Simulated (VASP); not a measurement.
A run of VASP 6.6.1 is set up as follows.

INCAR

```
SYSTEM = HfB2
PREC = Accurate
ENCUT = 500
EDIFF = 1E-6
ISMEAR = 0
SIGMA = 0.016
LREAL = .False.
LASPH = .True.
NELM = 120
ALGO = Normal
ISIF = 2
LWAVE = .False.
LCHARG = .False.
GGA = PE
NBANDS = 15
GGA_COMPAT = .False.
```

KPOINTS

```
regular mesh
0
Gamma
  10 10 8
  0 0 0
```

File POSCAR:

```
HfB2
1.0
    3.1400000000      0.0000000000      0.0000000000
   -1.5700000000      2.7193197679      0.0000000000
    0.0000000000      0.0000000000      3.4800000000
Hf B
1 2
Direct
    0.0000000000      0.0000000000      0.0000000000
    0.6666666667      0.3333333333      0.5000000000
    0.3333333333      0.6666666667      0.5000000000
```

Potentials or basis: VASP PAW PBE potentials, release 64 (Hf_pv, B).

Command:

```sh
$ cat potpaw_PBE.64/Hf_pv/POTCAR potpaw_PBE.64/B/POTCAR > POTCAR
$ mpirun -np 1 vasp_std > vasp.out
```

Question: Estimate the pressure.

Answer: 1.0 GPa.

Question: Predict the band gap on the k mesh.

Answer: Zero (bands 8 and 9 overlap by 0.83 eV).

Stress tensor (GPa, compression positive):
```
0.71 0.00 0.00
0.00 0.71 0.00
0.00 0.00 1.60
```

Caveat: spin-orbit coupling is left out, which moves the levels of the heavy elements.

Cost: the PBE single point behind this (3 atoms in its input) took 20 s (wall time) on one MPI rank of AMD EPYC 7R13 (Zen 3). The host was shared with other jobs, which can slow a run.
